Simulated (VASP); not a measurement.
# Cd (P6_3/mmc) in VASP: single point with PBEsol

Aim: the single point of Cd with PBEsol.

Everything below comes from runs of VASP 6.6.1. Logs are shortened: lines on timing, memory, paths and dates and some standing lists are left out, and cuts for length are marked.

## 1. The cell of the first run

The structure is hexagonal, space group P6_3/mmc (No. 194). Conventional cell: a = 2.942 Å, b = 2.942 Å, c = 11.282 Å, α = 90.00°, β = 90.00°, γ = 120.00°. Within 3.9 Å of Cd (site symmetry -3m) lie 12 Cd at 2.94 to 3.29 Å. Cd (site symmetry -6m2) has 12 Cd at 2.94 to 3.29 Å within 3.9 Å.

## 2. Single point, PBEsol

The input, INCAR:

```
  ALGO = Fast
  EDIFF = 1E-7
  ENCUT = 520
  GGA = PS
  ISIF = 2
  ISMEAR = 0
  LASPH = T
  LCHARG = T
  LELF = T
  LREAL = F
  LVHAR = T
  LWAVE = F
  NBANDS = 32
  NELM = 80
  PREC = Accurate
  SIGMA = 0.1
```

The input, KPOINTS:

```
k-points
0
Gamma
  18 18 4
```

The input, POSCAR:

```
Cd
1.0
    2.9422773114      0.0000000000      0.0000000000
   -1.4711386557      2.5480868967      0.0000000000
    0.0000000000      0.0000000000     11.2819031365
Cd
4
Direct
    0.0000000000      0.0000000000      0.0000000000
    0.3333333333      0.6666666667      0.2500000000
    0.0000000000      0.0000000000      0.5000000000
    0.6666666667      0.3333333333      0.7500000000
```

Potentials or basis: VASP PAW PBE potentials, release 64 (Cd).

The run is started by

```sh
cat potpaw_PBE.64/Cd/POTCAR > POTCAR
mpirun -np 1 vasp_std > vasp.out
```

OUTCAR:

```text
EDIFF = 1E-7
   ENCUT = 520
   GGA = PS
   ISIF = 2
   ISMEAR = 0
   LASPH = T
   LREAL = F
   NELM = 80
   PREC = Accurate

 ion  position               nearest neighbor table
   1  0.000  0.000  0.000-   2 3.29   4 3.29   4 3.29   2 3.29   4 3.29   2 3.29
   2  0.333  0.667  0.250-   1 3.29   3 3.29   1 3.29   3 3.29   1 3.29   3 3.29
   3  0.000  0.000  0.500-   2 3.29   4 3.29   4 3.29   2 3.29   4 3.29   2 3.29
   4  0.667  0.333  0.750-   1 3.29   3 3.29   1 3.29   3 3.29   1 3.29   3 3.29

  LATTYP: Found a hexagonal cell.
 ALAT       =     2.9422773114
 C/A-ratio  =     3.8344119002

  Lattice vectors:

 A1 = (   2.9422773114,   0.0000000000,   0.0000000000)
 A2 = (  -1.4711386557,   2.5480868967,   0.0000000000)
 A3 = (   0.0000000000,   0.0000000000,  11.2819031365)

Analysis of symmetry for initial positions (statically):
=====================================================================
 Subroutine PRICEL returns:
 Original cell was already a primitive cell.

 Routine SETGRP: Setting up the symmetry group for a
 hexagonal supercell.

 Subroutine GETGRP returns: Found 24 space group operations
 (whereof 12 operations were pure point group operations)
 out of a pool of 24 trial point group operations.

The static configuration has the point symmetry D_3d.
 The point group associated with its full space group is D_6h.

Analysis of symmetry for dynamics (positions and initial velocities):
=====================================================================
 Subroutine PRICEL returns:
 Original cell was already a primitive cell.

 Routine SETGRP: Setting up the symmetry group for a
 hexagonal supercell.

 Subroutine GETGRP returns: Found 24 space group operations
 (whereof 12 operations were pure point group operations)
 out of a pool of 24 trial point group operations.

The dynamic configuration has the point symmetry D_3d.
 The point group associated with its full space group is D_6h.

 Subroutine INISYM returns: Found 24 space group operations
 (whereof 12 operations are pure point group operations),
 and found     1 'primitive' translations

----------------------------------------------------------------------------------------

                                     Primitive cell

  volume of cell :      84.5824

  direct lattice vectors                    reciprocal lattice vectors
     2.942277311  0.000000000  0.000000000     0.339872790  0.196225647  0.000000000
    -1.471138656  2.548086897  0.000000000     0.000000000  0.392451294  0.000000000
     0.000000000  0.000000000 11.281903137     0.000000000  0.000000000  0.088637528

  length of vectors
     2.942277311  2.942277311 11.281903137     0.392451294  0.392451294  0.088637528

  position of ions in fractional coordinates (direct lattice)
     0.000000000  0.000000000  0.000000000
     0.333333333  0.666666667  0.250000000
     0.000000000  0.000000000  0.500000000
     0.666666667  0.333333333  0.750000000

  ion indices of the primitive-cell ions
   primitive index   ion index
                 1           1
                 2           2
                 3           3
                 4           4

----------------------------------------------------------------------------------------

 KPOINTS: k-points

Automatic generation of k-mesh.
 Grid dimensions read from file:
 generate k-points for:   18   18    4

 Generating k-lattice:

  Cartesian coordinates                     Fractional coordinates (reciprocal lattice)
     0.018881822  0.010901425  0.000000000     0.055555556 -0.000000000  0.000000000
     0.000000000  0.021802850  0.000000000     0.000000000  0.055555556  0.000000000
     0.000000000  0.000000000  0.022159382     0.000000000  0.000000000  0.250000000

  Length of vectors
     0.021802850  0.021802850  0.022159382

  Shift w.r.t. Gamma in fractional coordinates (k-lattice)
     0.000000000  0.000000000  0.000000000

 Subroutine IBZKPT returns following result:
 ===========================================

 Found    111 irreducible k-points:

 Following reciprocal coordinates:
            Coordinates               Weight
  0.000000  0.000000  0.000000      1.000000
  0.055556  0.000000  0.000000      6.000000
  0.111111  0.000000  0.000000      6.000000
  0.166667  0.000000  0.000000      6.000000
  0.222222 -0.000000  0.000000      6.000000
  0.277778  0.000000  0.000000      6.000000
[... 16 lines left out ...]
  0.333333  0.111111  0.000000     12.000000
  0.388889  0.111111  0.000000     12.000000
 [... further k-points ...]
   k-points           NKPTS =    111   k-points in BZ     NKDIM =    111   number of bands    NBANDS=     32
   number of dos      NEDOS =    301   number of ions     NIONS =      4
   total plane-waves  NPLWV =  48384
   dimension x,y,z NGX =    24 NGY =   24 NGZ =   84
   dimension x,y,z NGXF=    48 NGYF=   48 NGZF=  168
   ions per type =               4
   NGX,Y,Z   is equivalent  to a cutoff of  13.56, 13.56, 12.38 a.u.
   NGXF,Y,Z  is equivalent  to a cutoff of  27.12, 27.12, 24.76 a.u.
 SYSTEM =  unknown system
   PREC   = accura    normal or accurate (medium, high low for compatibility)
   ISTART =      0    job   : 0-new  1-cont  2-samecut
   ICHARG =      2    charge: 1-file 2-atom 10-const
   ISPIN  =      1    spin polarized calculation?
   LNONCOLLINEAR =      F non collinear calculations
   LSORBIT =      F    spin-orbit coupling
   LASPH  =      T    aspherical Exc in radial PAW
   ENCUT  =  520.0 eV  38.22 Ry    6.18 a.u.   5.47  5.47 20.98*2*pi/ulx,y,z
   NELM   =     80;   NELMIN=  2; NELMDL= -5     # of ELM steps
   EDIFF  = 0.1E-06   stopping-criterion for ELM
   LREAL  =      F    real-space projection
   EDIFFG = 0.1E-05   stopping-criterion for IOM
   NSW    =      0    number of steps for IOM
   IBRION =     -1    ionic relax: 0-MD 1-quasi-New 2-CG
   NFREE  =      0    steps in history (QN), initial steepest desc. (CG)
   ISIF   =      2    stress and relaxation
   ISYM   =      2    0-nonsym 1-usesym 2-fastsym
   POTIM  = 0.5000    time-step for ionic-motion
   TEBEG  =    0.0;   TEEND  =   0.0 temperature during run
   PSTRESS=    0.0 pullay stress
   NELECT =      48.0000    total number of electrons
   NUPDOWN=      -1.0000    fix difference up-down
   EMIN   =  10.00;   EMAX   =-10.00  energy-range for DOS
   EFERMI =   0.00;   METHOD = LEGACY
   ISMEAR =     0;   SIGMA  =   0.10  broadening in eV -4-tet -1-fermi 0-gaus
   EFERMI_NEDOS =   21; number of points for ismear=-14 and -15
   IALGO  =     68    algorithm
   IMIX   =      4    mixing-type and parameters
     AMIX     =   0.40;   BMIX     =  1.00
     AMIX_MAG =   1.60;   BMIX_MAG =  1.00
  volume/ion in A,a.u.               =      21.15       142.70
  Fermi-wavevector in a.u.,A,eV,Ry     =   1.355382  2.561301 24.994738  1.837061
  Thomas-Fermi vector in A             =   2.482475
   LORBIT       =      0    0 simple, 1 ext, 2 COOP (PROOUT), +10 PAW based schemes
   GGA     = PS    functional components
   LHFCALC =     F    Hartree Fock is set to
   AEXX    =    0.0000 exact exchange contribution
   IVDW    =     0    specifies the selected vdW correction
   LEPSILON=     F    determine dielectric tensor
   LRPA    =     F    only Hartree local field effects (RPA)
 non-spin polarized calculation
 RMM-DIIS sequential band-by-band and
 Gauss-broadening in eV      SIGMA  =   0.10
  energy-cutoff  :      520.00
  volume of cell :       84.58
 maximum number of plane-waves:      2345
 NGX is ok and might be reduce to    24
   NGX = 11   NGY = 11   NGZ = 41

 number of electron      47.9999998 magnetization

 Free energy of the ion-electron system (eV)
  ---------------------------------------------------
  ext. energy  EPLUGINS =         0.00000000
  ---------------------------------------------------
  free energy    TOTEN  =        -4.77743373 eV

  energy without entropy =       -4.77293169  energy(sigma->0) =       -4.77518271

 E-fermi :   2.9960     XC(G=0): -11.3161

 val. band max:        2.9794960223   @ k =   0.2222   0.0556   0.2500
 cond. band min:       3.0152111833   @ k =   0.5000   0.0000   0.0000
 fundamental gap:      0.0357151610
 Fermi energy:         2.9960446390

 k-point     1 :       0.0000    0.0000    0.0000
  band No.  band energies     occupation
      1      -7.0233      2.00000
      2      -6.9016      2.00000
      3      -6.8937      2.00000
      4      -6.7717      2.00000
      5      -6.3308      2.00000
      6      -6.3308      2.00000
[... 24 lines left out ...]
     31      17.9833      0.00000
     32      18.1932      0.00000

 k-point     2 :       0.0556    0.0000    0.0000
  band No.  band energies     occupation
      1      -6.9866      2.00000
      2      -6.8636      2.00000
      3      -6.8566      2.00000
      4      -6.7306      2.00000
      5      -6.3451      2.00000
      6      -6.3332      2.00000
[... 24 lines left out ...]
     31      17.4672      0.00000
     32      17.6018      0.00000

 k-point     3 :       0.1111    0.0000    0.0000
  band No.  band energies     occupation
      1      -6.8916      2.00000
      2      -6.7689      2.00000
      3      -6.7656      2.00000
      4      -6.6386      2.00000
      5      -6.3786      2.00000
      6      -6.3665      2.00000
[... 24 lines left out ...]
     31      15.6624      0.00000
     32      16.4130      0.00000

 k-point     4 :       0.1667    0.0000    0.0000
  band No.  band energies     occupation
      1      -6.8054      2.00000
      2      -6.6911      2.00000
      3      -6.6903      2.00000
      4      -6.5653      2.00000
      5      -6.4264      2.00000
      6      -6.3836      2.00000
[... 654 lines left out ...]
     31      10.2635      0.00000
     32      11.0634      0.00000

 k-point    23 :       0.3333    0.1111    0.0000
  band No.  band energies     occupation
      1      -6.9561      2.00000
      2      -6.8533      2.00000
      3      -6.8392      2.00000
      4      -6.7919      2.00000
      5      -6.7136      2.00000
      6      -6.5752      2.00000
[... 24 lines left out ...]
     31       9.8773      0.00000
     32      10.2706      0.00000

 k-point    24 :       0.3889    0.1111    0.0000
  band No.  band energies     occupation
      1      -7.0092      2.00000
      2      -6.9072      2.00000
      3      -6.8875      2.00000
      4      -6.8484      2.00000
      5      -6.7749      2.00000
      6      -6.6191      2.00000
[... 24 lines left out ...]
     31       9.5559      0.00000
     32      10.6897      0.00000

 [... further k-points ...]

------------------------ aborting loop because EDIFF is reached ----------------------------------------

  FORCE on cell =-STRESS in cart. coord.  units (eV):
  Direction    XX          YY          ZZ          XY          YZ          ZX
  --------------------------------------------------------------------------------------
  -------------------------------------------------------------------------------------
  Total        0.2573508      0.2573508      0.0821148      0.0000000      0.0000000      0.0000000
  in kB        4.8747905      4.8747905      1.5554353      0.0000000      0.0000000      0.0000000
  external PRESSURE =       3.7683387 kB  Pullay stress =       0.0000000 kB

 VOLUME and BASIS-vectors are now :
 -----------------------------------------------------------------------------
  energy-cutoff  :      520.00
  volume of cell :       84.58
      direct lattice vectors                 reciprocal lattice vectors
     2.942277311  0.000000000  0.000000000     0.339872790  0.196225647  0.000000000
    -1.471138656  2.548086897  0.000000000     0.000000000  0.392451294  0.000000000
     0.000000000  0.000000000 11.281903137     0.000000000  0.000000000  0.088637528

 POSITION                                       TOTAL-FORCE (eV/Angst)
 -----------------------------------------------------------------------------------
      0.00000      0.00000      0.00000        -0.000000      0.000000     -0.000000
     -0.00000      1.69872      2.82048        -0.000000      0.000000      0.000000
      0.00000      0.00000      5.64095        -0.000000      0.000000     -0.000000
      1.47114      0.84936      8.46143         0.000000     -0.000000     -0.000000
 -----------------------------------------------------------------------------------
    total drift:                               -0.000000      0.000000      0.000000

  FREE ENERGIE OF THE ION-ELECTRON SYSTEM (eV)
  ---------------------------------------------------
  free  energy   TOTEN  =        -4.7774337299 eV

  energy  without entropy=       -4.7729316929  energy(sigma->0) =       -4.77518271
```

Wall time 1.9 min (1 thread of Intel Xeon 6975P-C (Granite Rapids), shared host); peak memory 0.35 GiB.

Results:

| Property | Result |
| --- | --- |
| Free energy | -4.7774 eV |
| Pressure | 0.4 GPa |
| Band gap on the k mesh | zero (bands 24 and 25 overlap by 4.90 eV) |

Stress tensor (GPa, compression positive):
```
0.49 0.00 0.00
0.00 0.49 0.00
0.00 0.00 0.16
```

Levels at points of the mesh, in eV from the Fermi level:
| k point | band 22 | band 23 | band 24 | band 25 | band 26 | band 27 |
| --- | --- | --- | --- | --- | --- | --- |
| (0.00, 0.00, 0.00) | -7.58 | -7.58 | -3.28 | -3.26 | 3.44 | 3.44 |
| (0.50, 0.00, 0.00) | -2.06 | -1.63 | -1.43 | -0.03 | 0.02 | 2.19 |
| (0.00, 0.00, 0.50) | -8.52 | -5.76 | -5.76 | -0.17 | -0.17 | 7.36 |
| (0.50, 0.00, 0.50) | -2.20 | -1.65 | -1.65 | 0.51 | 0.51 | 1.51 |

Caveat: the PAW data sets were made with another functional, which shifts forces and pressure a little.

The gap in the log of VASP goes by the Fermi energy; the results here count the filled bands.